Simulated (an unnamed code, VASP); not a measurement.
# One calculation of NbSi, two programs

```xyz
2
Lattice="0.0000 2.5421 2.5421 2.5421 0.0000 2.5421 2.5421 2.5421 0.0000" Properties=species:S:1:pos:R:3 pbc="T T T"
Nb    0.0000    0.0000    0.0000
Si    2.5421    2.5421    2.5421
```

Change from the starting cell: species swapped into the YP type (Fm-3m, No. 225).

Alike in both runs: task relaxation of cell and atoms; functional PBE; k mesh 6 × 6 × 6; occupations gaussian, width 0.1 eV; no spin polarisation.

```csv
,VASP,unnamed code
version,VASP 6.6.1,unnamed code
potentials or method,"VASP PAW PBE potentials, release 64 (Nb_sv, Si), cutoff 500 eV","scalar-relativistic, plane waves, PAW"
valence electrons in the cell,17,17
```

```csv
,VASP,unnamed code,unnamed code less VASP
"gap on the k mesh at the Fermi level, each at its own relaxed structure (eV)",none,none,-
relaxed volume (Å³/atom),17.07,17.10,+0.028
relaxed cell length with the largest relative difference (Å),3.641,3.643,+0.0020
```

A gap of «none» marks a metal or a gap that the smearing closes.

Run times:

|  | VASP | unnamed code |
| --- | --- | --- |
| wall time | not given | 2.8 s |
| run on | 1 core | 1 thread |
| processor | Intel Xeon 6975P-C | Arm Neoverse V1 |
| launch command | `mpirun -np 1 vasp_std > vasp.out` | `dft run input.yaml --threads 1 --pin off --max-ram 2048MiB --backend cpu --events-out ev --progress --plain --runs-dir out` |

Each run was timed once on a shared host, so it is rough. The unnamed code's time covers its whole relaxation, of 4 steps. The unnamed code was a development build. These times show the scale of the cost.
